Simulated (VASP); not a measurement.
Input of a VASP 6.6.1 run:

INCAR

```
SYSTEM = H2Se
ALGO = Normal ; EDIFF = 1E-6
ENCUT = 520 ; GGA = PE
ISIF = 2 ; ISMEAR = 0
ISYM = 0 ; LASPH = .True.
LCHARG = .True. ; LELF = .True.
LREAL = .False. ; LVHAR = .True.
LWAVE = .False. ; NBANDS = 11
NELM = 80 ; PREC = Accurate
SIGMA = 0.005
```

Contents of KPOINTS:

```
k-points
0
Gamma
  1 1 1
  0 0 0
```

POSCAR

```
H2Se
1.0
   14.0000000000      0.0000000000      0.0000000000
    0.0000000000     14.5000000000      0.0000000000
    0.0000000000      0.0000000000     15.0000000000
Se H
1 2
Direct
    0.4984536122      0.5364491393      0.5003010801
    0.4252691722      0.4630019413      0.4991768854
    0.5748556590      0.4661145807      0.5008307533
```

Potentials or basis: VASP PAW PBE potentials, release 64 (Se, H).

Run with:

```console
$ cat potpaw_PBE.64/Se/POTCAR potpaw_PBE.64/H/POTCAR > POTCAR
$ mpirun -np 1 vasp_gam > vasp.out
```

Problem. Predict the gap between the frontier levels.

Solution. 4.81 eV.

Problem. What does it give for the largest force?

Solution. 0.076 eV/Å.

Forces on the atoms (eV/Å):
```
Se  -0.002  0.076  0.000
H   -0.032 -0.039 -0.001
H    0.034 -0.037  0.000
```

Cost: the PBE single point behind this (3 atoms in its input) took 3.6 min of wall time on one MPI rank of Intel Xeon Platinum 8259CL (Skylake/Cascade Lake). The host was shared, so the time is rough.
